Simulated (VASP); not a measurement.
# WS2: single point with r2SCAN

WS2, a slab with vacuum:

```xyz
3
Lattice="3.0531 0.0000 0.0000 -1.5265 2.6441 0.0000 0.0000 0.0000 30.8326" Properties=species:S:1:pos:R:3 pbc="T T T"
W     0.0000    1.7627    9.0000
S     1.5265    0.8814   10.6049
S     1.5265    0.8814    7.3951
```

This cell differs from its parent crystal: strain -4.0%.

```
Program             : VASP 6.6.1
Task                : single point
Functional          : r2SCAN
Potentials or basis : VASP PAW PBE potentials, release 64 (W_sv, S)
Cutoff              : 520 eV
k mesh              : 12 × 12 × 1
Occupations         : gaussian, width 0.01 eV
Spin                : no spin polarisation
```

```
Largest force          : 0.028 eV/Å
Band gap on the k mesh : 2.00 eV (least direct gap 2.59 eV)
```

Forces in eV/Å, atoms in the order of the input:
```
W    0.000  0.000  0.000
S    0.000  0.000  0.028
S    0.000  0.000 -0.028
```

Levels at points of the mesh, in eV from the valence-band top:
| k point | band 9 | band 10 | band 11 | band 12 | band 13 | band 14 | band 15 | band 16 | band 17 | band 18 |
| --- | --- | --- | --- | --- | --- | --- | --- | --- | --- | --- |
| (0.00, 0.00, 0.00) | -2.75 | -2.73 | -1.35 | -1.35 | -0.57 | 3.44 | 3.44 | 3.44 | 3.44 | 5.63 |
| (0.50, 0.00, 0.00) | -4.88 | -3.49 | -2.67 | -1.12 | -1.03 | 3.67 | 3.76 | 4.46 | 5.19 | 6.07 |

Run time: 16 min on 1 thread of AMD EPYC 7R13 (shared host), peak memory 0.44 GiB.

Caveat: the cell differs from its parent crystal (strain -4.0%); the PAW data sets were made with another functional, which shifts forces and pressure a little; spin-orbit coupling is left out, which moves the levels of the heavy elements.
